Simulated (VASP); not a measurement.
Write the native input for VASP 6.6.1 that does the following.

| Quantity | Value |
| --- | --- |
| Task | single point |
| Functional | PBE |
| Potentials or basis | VASP PAW PBE potentials, release 64 (Se, Ta_pv) |
| Cutoff | 400 eV |
| k mesh | 12 × 12 × 1 |
| Occupations | gaussian, width 0.05 eV |
| Spin | no spin polarisation |
| Dipole correction | yes |
| Further INCAR settings | ALGO = Normal; EDIFF = 1e-06; NBANDS = 18; NELMDL = -8 |

The structure of TaSe2 lies in POSCAR:

```
TaSe2
1.0
    3.4371186350      0.0000000000      0.0000000000
   -1.7185593170      2.9766320530      0.0000000000
    0.0000000000      0.0000000000     26.7196134480
Se Ta
2 1
Direct
    0.3333333333      0.6666666667      0.4371284556
    0.3333333333      0.6666666667      0.5628715444
    0.6666666667      0.3333333333      0.5000000000
```

One way to write it, as run:

INCAR

```
  PREC = Accurate
  ENCUT = 400
  EDIFF = 1E-6
  ISMEAR = 0
  SIGMA = 0.05
  LREAL = F
  LASPH = T
  NELM = 120
  ALGO = Normal
  ISIF = 2
  LWAVE = F
  LCHARG = F
  LDIPOL = T
  IDIPOL = 3
  DIPOL = 0.5 0.5 0.500
  GGA = PE
  NBANDS = 18
  GGA_COMPAT = F
  NELMDL = -8
```

KPOINTS

```
regular mesh
0
Gamma
  12 12 1
```

Potentials or basis: VASP PAW PBE potentials, release 64 (Se, Ta_pv).

The run is started by

```console
$ cat potpaw_PBE.64/Se/POTCAR potpaw_PBE.64/Ta_pv/POTCAR > POTCAR
$ mpirun -np 1 vasp_std > vasp.out
```

Results of the run:

The largest force is 0.135 eV/Å.

Run time: 2.3 min on 1 thread of Intel(R) Xeon(R) Platinum 8259CL CPU @ 2.50GHz (Skylake/Cascade Lake), on a shared host, peak memory 0.34 GiB.
